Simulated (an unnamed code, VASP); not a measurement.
One calculation of AgBr, two programs

The input INCAR:

```
SYSTEM = AgBr
PREC = Accurate
ENCUT = 500
EDIFF = 1E-6
ISMEAR = 0
SIGMA = 0.01
LREAL = .FALSE.
LASPH = .TRUE.
NELM = 120
ALGO = Normal
ISIF = 2
LWAVE = .FALSE.
LCHARG = .FALSE.
GGA = PE
NBANDS = 16
GGA_COMPAT = .FALSE.
```

File KPOINTS:

```
Automatic mesh
0
G
  8 8 8
  0 0 0
```

The input POSCAR:

```
AgBr
1.0
    0.0000000000      2.8701500000      2.8701500000
    2.8701500000      0.0000000000      2.8701500000
    2.8701500000      2.8701500000      0.0000000000
Ag Br
1 1
Direct
    0.0000000000      0.0000000000      0.0000000000
    0.5000000000      0.5000000000      0.5000000000
```

Input for the unnamed code:

```yaml
crystal:
  lattice:
    - [0.0, 2.87015, 2.87015]
    - [2.87015, 0.0, 2.87015]
    - [2.87015, 2.87015, 0.0]
  atoms:
    - { symbol: Ag, position: [0.0, 0.0, 0.0] }
    - { symbol: Br, position: [0.5, 0.5, 0.5] }
basis:
  ecutwfc: 510.0
kpoints:
  mp_grid:
    grid: [8, 8, 8]
hamiltonian:
  xc: pbe
scf:
  occupations:
    method: fixed
output:
  optics:
    de: 0.05
    sigma: 0.2
    nscf_kmesh:
      grid: [8, 8, 8]
    bands:
      spectra_wanted_up_to: 8.0
```

Alike in both runs: task single point; functional PBE; k mesh 8 × 8 × 8; no spin polarisation.

```csv
,VASP,unnamed code
version,VASP 6.6.1,unnamed code
potentials or method,"VASP PAW PBE potentials, release 64 (Ag, Br), cutoff 500 eV","plane waves, PAW"
occupations,"gaussian, width 0.01 eV",fixed
valence electrons in the cell,18,26
```

|  | VASP | unnamed code | unnamed code less VASP |
| --- | --- | --- | --- |
| gap on the k mesh at the Fermi level (eV) | 0.67 | 0.67 | +0.002 |

VASP's potentials hold 18 valence electrons a cell and the unnamed code's 26, so a difference there can come from the potentials and not from the codes.
